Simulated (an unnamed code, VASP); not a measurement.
Eu in VASP and in the unnamed code

```xyz
1
Lattice="0.0000 2.9041 2.9041 2.9041 0.0000 2.9041 2.9041 2.9041 0.0000" Properties=species:S:1:pos:R:3 pbc="T T T"
Eu    0.0000    0.0000    0.0000
```

Alike in both runs: task single point; functional PBE; k mesh 6 × 6 × 6; occupations gaussian, width 0.05 eV; collinear spin.

|  | VASP | unnamed code |
| --- | --- | --- |
| version | VASP 6.6.1 | unnamed code |
| potentials or method | VASP PAW PBE potentials, release 64 (Eu) | scalar-relativistic, plane waves, PAW |
| plane-wave cutoff (eV) | 600 | 600 |
| valence electrons in the cell | 17 | 17 |

```tsv
	VASP	unnamed code	unnamed code less VASP
gap on the k mesh at the Fermi level (eV)	none	none	-
pressure (GPa)	-1.9	-1.7	+0.20
net moment per atom (μB)	7.44	7.44	0.000
size of the moment on the site where the two differ most (μB)	6.72	7.17	+0.452
```

Site moments also hang on the region over which each program counts them. A gap of «none» marks a metal or a gap that the smearing closes.

Spin-orbit coupling is off throughout.
